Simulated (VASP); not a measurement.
# SrVO3 (Pm-3m) in VASP: single point with PBE

Aim: the single point of SrVO3 with PBE.

All numbers are computed with VASP 6.6.1; they aren't measurements. Logs are shortened: lines on timing, memory, paths and dates and some standing lists are left out, and cuts for length are marked.

## (1) The cell of the first run

It takes space group Pm-3m (No. 221, cubic). The conventional cell has a = 3.845 Å, b = 3.845 Å, c = 3.845 Å, α = 90.00°, β = 90.00°, γ = 90.00°. Within 3.6 Å of Sr (site symmetry m-3m) lie 12 O at 2.72 Å and 8 V at 3.33 Å. Within 2.5 Å of V (site symmetry m-3m) lie 6 O at 1.92 Å. Within 2.5 Å of O (site symmetry 4/mmm) lie 2 V at 1.92 Å.

## (2) Single point, PBE

INCAR

```
SYSTEM = SrVO3
PREC     = Accurate       ! precision mode
ENCUT    = 600            ! plane-wave cutoff, eV
EDIFF    = 1E-6           ! SCF threshold, eV
ISMEAR   = -1             ! smearing method
SIGMA    = 0.136          ! smearing width, eV
LREAL    = .False.        ! projectors in reciprocal space
LASPH    = .True.         ! aspherical terms in the spheres
NELM     = 120            ! most SCF steps
ALGO     = Normal         ! electronic algorithm
ISIF     = 2              ! what is computed and relaxed
LWAVE    = .False.        ! write WAVECAR
LCHARG   = .False.        ! write CHGCAR
GGA      = PE             ! functional
NBANDS   = 28             ! bands
GGA_COMPAT= .False.
```

KPOINTS

```
regular mesh
0
Gamma
  4 4 4
  0 0 0
```

POSCAR

```
SrVO3
1.0
    3.8450000000      0.0000000000      0.0000000000
    0.0000000000      3.8450000000      0.0000000000
    0.0000000000      0.0000000000      3.8450000000
Sr V O
1 1 3
Direct
    0.0000000000      0.0000000000      0.0000000000
    0.5000000000      0.5000000000      0.5000000000
    0.5000000000      0.5000000000      0.0000000000
    0.5000000000      0.0000000000      0.5000000000
    0.0000000000      0.5000000000      0.5000000000
```

Potentials or basis: VASP PAW PBE potentials, release 64 (Sr_sv, V_sv, O).

Command:

```bash
$ cat potpaw_PBE.64/Sr_sv/POTCAR potpaw_PBE.64/V_sv/POTCAR potpaw_PBE.64/O/POTCAR > POTCAR
$ mpirun -np 1 vasp_std > vasp.out
```

OUTCAR:

```text
SYSTEM = SrVO3
   PREC = Accurate
   ENCUT = 600
   EDIFF = 1E-6
   ISMEAR = -1
   LREAL = .False.
   LASPH = .True.
   NELM = 120
   ISIF = 2
   GGA = PE

 ion  position               nearest neighbor table
   1  0.000  0.000  0.000-   3 2.72   4 2.72   5 2.72   4 2.72   5 2.72   3 2.72   5 2.72   5 2.72
                             3 2.72   4 2.72   4 2.72   3 2.72   2 3.33   2 3.33   2 3.33   2 3.33
   2  0.500  0.500  0.500-   3 1.92   4 1.92   5 1.92   3 1.92   4 1.92   5 1.92   1 3.33   1 3.33
                             1 3.33   1 3.33   1 3.33   1 3.33   1 3.33   1 3.33
   3  0.500  0.500  0.000-   2 1.92   2 1.92   1 2.72   1 2.72   1 2.72   1 2.72
   4  0.500  0.000  0.500-   2 1.92   2 1.92   1 2.72   1 2.72   1 2.72   1 2.72
   5  0.000  0.500  0.500-   2 1.92   2 1.92   1 2.72   1 2.72   1 2.72   1 2.72

  LATTYP: Found a simple cubic cell.
 ALAT       =     3.8450000000

  Lattice vectors:

 A1 = (   3.8450000000,   0.0000000000,   0.0000000000)
 A2 = (   0.0000000000,   3.8450000000,   0.0000000000)
 A3 = (   0.0000000000,   0.0000000000,   3.8450000000)

Analysis of symmetry for initial positions (statically):
=====================================================================
 Subroutine PRICEL returns:
 Original cell was already a primitive cell.

 Routine SETGRP: Setting up the symmetry group for a
 simple cubic supercell.

 Subroutine GETGRP returns: Found 48 space group operations
 (whereof 48 operations were pure point group operations)
 out of a pool of 48 trial point group operations.

The static configuration has the point symmetry O_h .

Analysis of symmetry for dynamics (positions and initial velocities):
=====================================================================
 Subroutine PRICEL returns:
 Original cell was already a primitive cell.

 Routine SETGRP: Setting up the symmetry group for a
 simple cubic supercell.

 Subroutine GETGRP returns: Found 48 space group operations
 (whereof 48 operations were pure point group operations)
 out of a pool of 48 trial point group operations.

The dynamic configuration has the point symmetry O_h .

 Subroutine INISYM returns: Found 48 space group operations
 (whereof 48 operations are pure point group operations),
 and found     1 'primitive' translations

----------------------------------------------------------------------------------------

[... 83 lines left out ...]
   EDIFF  = 0.1E-05   stopping-criterion for ELM
   LREAL  =      F    real-space projection
   EDIFFG = 0.1E-04   stopping-criterion for IOM
   NSW    =      0    number of steps for IOM
   IBRION =     -1    ionic relax: 0-MD 1-quasi-New 2-CG
   NFREE  =      0    steps in history (QN), initial steepest desc. (CG)
   ISIF   =      2    stress and relaxation
   ISYM   =      2    0-nonsym 1-usesym 2-fastsym
   POTIM  = 0.5000    time-step for ionic-motion
   TEBEG  =    0.0;   TEEND  =   0.0 temperature during run
   PSTRESS=    0.0 pullay stress
   NELECT =      41.0000    total number of electrons
   NUPDOWN=      -1.0000    fix difference up-down
   EMIN   =  10.00;   EMAX   =-10.00  energy-range for DOS
   EFERMI =   0.00;   METHOD = LEGACY
   ISMEAR =    -1;   SIGMA  =   0.14  broadening in eV -4-tet -1-fermi 0-gaus
   EFERMI_NEDOS =   21; number of points for ismear=-14 and -15
   IALGO  =     38    algorithm
   IMIX   =      4    mixing-type and parameters
     AMIX     =   0.40;   BMIX     =  1.00
     AMIX_MAG =   1.60;   BMIX_MAG =  1.00
  volume/ion in A,a.u.               =      11.37        76.72
  Fermi-wavevector in a.u.,A,eV,Ry     =   1.468159  2.774418 29.327235  2.155491
  Thomas-Fermi vector in A             =   2.583690
   LORBIT       =      0    0 simple, 1 ext, 2 COOP (PROOUT), +10 PAW based schemes
   GGA     = PE    functional components
   LHFCALC =     F    Hartree Fock is set to
   AEXX    =    0.0000 exact exchange contribution
   IVDW    =     0    specifies the selected vdW correction
   LEPSILON=     F    determine dielectric tensor
   LRPA    =     F    only Hartree local field effects (RPA)
 non-spin polarized calculation
  energy-cutoff  :      600.00
  volume of cell :       56.84
 maximum number of plane-waves:      1924
 NGX is ok and might be reduce to    32
   NGX = 15   NGY = 15   NGZ = 15

 number of electron      40.9999995 magnetization

 Free energy of the ion-electron system (eV)
  ---------------------------------------------------
  ext. energy  EPLUGINS =         0.00000000
  ---------------------------------------------------
  free energy    TOTEN  =       -39.25798444 eV

  energy without entropy =      -39.09133947  energy(sigma->0) =      -39.17466196

 E-fermi :   6.3599     XC(G=0): -11.5554

 val. band max:        6.3594867662   @ k =   0.2500   0.2500   0.0000
 cond. band min:       6.4230215179   @ k =   0.2500   0.0000   0.0000
 fundamental gap:      0.0635347517
 Fermi energy:         6.3598533543

 k-point     1 :       0.0000    0.0000    0.0000
  band No.  band energies     occupation
      1     -59.6046      2.00000
      2     -33.4382      2.00000
      3     -33.4382      2.00000
      4     -33.4382      2.00000
      5     -28.2951      2.00000
      6     -13.4711      2.00000
[... 299 lines left out ...]
     27      11.7241      0.00000
     28      11.7241      0.00000

------------------------ aborting loop because EDIFF is reached ----------------------------------------

  FORCE on cell =-STRESS in cart. coord.  units (eV):
  Direction    XX          YY          ZZ          XY          YZ          ZX
  --------------------------------------------------------------------------------------
  -------------------------------------------------------------------------------------
  Total        1.1742968      1.1742968      1.1742968      0.0000000      0.0000000      0.0000000
  in kB       33.0978224     33.0978224     33.0978224      0.0000000      0.0000000      0.0000000
  external PRESSURE =      33.0978224 kB  Pullay stress =       0.0000000 kB

 VOLUME and BASIS-vectors are now :
 -----------------------------------------------------------------------------
  energy-cutoff  :      600.00
  volume of cell :       56.84
      direct lattice vectors                 reciprocal lattice vectors
     3.845000000  0.000000000  0.000000000     0.260078023  0.000000000  0.000000000
     0.000000000  3.845000000  0.000000000     0.000000000  0.260078023  0.000000000
     0.000000000  0.000000000  3.845000000     0.000000000  0.000000000  0.260078023

 POSITION                                       TOTAL-FORCE (eV/Angst)
 -----------------------------------------------------------------------------------
      0.00000      0.00000      0.00000         0.000000      0.000000      0.000000
      1.92250      1.92250      1.92250         0.000000      0.000000      0.000000
      1.92250      1.92250      0.00000         0.000000      0.000000      0.000000
      1.92250      0.00000      1.92250         0.000000      0.000000      0.000000
      0.00000      1.92250      1.92250         0.000000      0.000000      0.000000
 -----------------------------------------------------------------------------------
    total drift:                                0.000000     -0.000000     -0.000000

  FREE ENERGIE OF THE ION-ELECTRON SYSTEM (eV)
  ---------------------------------------------------
  free  energy   TOTEN  =       -39.2579844432 eV

  energy  without entropy=      -39.0913394693  energy(sigma->0) =      -39.17466196
```

OSZICAR:

```text
N       E                     dE             d eps       ncg     rms          rms(c)
DAV:   1     0.460054103697E+03    0.46005E+03   -0.25772E+04   560   0.172E+03
DAV:   2    -0.204906001620E+02   -0.48054E+03   -0.46450E+03   660   0.458E+02
DAV:   3    -0.489587685444E+02   -0.28468E+02   -0.28260E+02   612   0.120E+02
DAV:   4    -0.497909094881E+02   -0.83214E+00   -0.82696E+00   924   0.167E+01
DAV:   5    -0.497981204455E+02   -0.72110E-02   -0.72011E-02   692   0.139E+00    0.373E+01
DAV:   6    -0.409293208402E+02    0.88688E+01   -0.67482E+01   632   0.640E+01    0.184E+01
DAV:   7    -0.400199544021E+02    0.90937E+00   -0.24981E+01   616   0.450E+01    0.174E+01
DAV:   8    -0.392935764185E+02    0.72638E+00   -0.18743E+00   656   0.126E+01    0.631E+00
DAV:   9    -0.392969016588E+02   -0.33252E-02   -0.50289E-01   712   0.599E+00    0.214E+00
DAV:  10    -0.392579520631E+02    0.38950E-01   -0.18437E-01   616   0.435E+00    0.499E-01
DAV:  11    -0.392611391243E+02   -0.31871E-02   -0.19682E-02   680   0.129E+00    0.700E-01
DAV:  12    -0.392579446456E+02    0.31945E-02   -0.95666E-03   644   0.984E-01    0.372E-02
DAV:  13    -0.392580035161E+02   -0.58871E-04   -0.58555E-04   640   0.143E-01    0.398E-02
DAV:  14    -0.392579845233E+02    0.18993E-04   -0.44812E-05   728   0.550E-02    0.140E-02
DAV:  15    -0.392579856953E+02   -0.11720E-05   -0.17520E-05   716   0.312E-02    0.116E-02
DAV:  16    -0.392579846094E+02    0.10860E-05   -0.46735E-06   528   0.199E-02    0.259E-03
DAV:  17    -0.392579844432E+02    0.16614E-06   -0.33973E-07   340   0.562E-03
   1 F= -.39257984E+02 E0= -.39174662E+02  d E =-.166645E+00
```

stdout:

```text
POSCAR found type information on POSCAR SrV O
 POSCAR found :  3 types and       5 ions
 scaLAPACK will be used
 LDA part: xc-table for (Slater+PW92), standard interpolation
 POSCAR, INCAR and KPOINTS ok, starting setup
 FFT: planning ... GRIDC
 FFT: planning ... GRID_SOFT
 FFT: planning ... GRID
 WAVECAR not read
 entering main loop
```

Run time: 36 s. Hardware: 1 thread of Intel Xeon 8259CL, shared host; peak memory 0.18 GiB.

Results:

| Item | Value |
| --- | --- |
| Free energy | -39.2580 eV |
| Pressure | 3.3 GPa |
| Band gap on the k mesh | zero (an odd number of electrons rules out a gap without spin polarisation) |

Levels at points of the mesh, in eV from the Fermi level:
```
           k point  band 16  band 17  band 18  band 19  band 20  band 21  band 22  band 23  band 24  band 25
(0.00, 0.00, 0.00)    -3.32    -3.32    -2.49    -2.49    -2.49    -1.05    -1.05    -1.05     1.17     1.17
(0.50, 0.00, 0.00)    -4.63    -4.63    -4.18    -2.93    -2.93    -0.93     0.87     0.87     1.19     3.48
(0.50, 0.50, 0.00)    -5.17    -4.19    -3.70    -3.70    -2.20     0.85     0.85     1.21     2.20     5.36
(0.50, 0.50, 0.50)    -5.98    -5.98    -2.10    -2.10    -2.10     1.43     1.43     1.43     5.13     5.13
```

Caveat: the k points lie up to 0.41 Å⁻¹ apart, too coarse for converged energies and pressures of a metal; an odd number of electrons without spin polarisation forces a metal; a magnetic or distorted state may lie lower; the run has no spin polarisation; semilocal functionals often make such compounds metallic where correlation or magnetic order opens a gap, which also shifts bond lengths. With open d or f shells a metallic result of PBE can be an artefact of self-interaction; +U or a hybrid may open a gap.
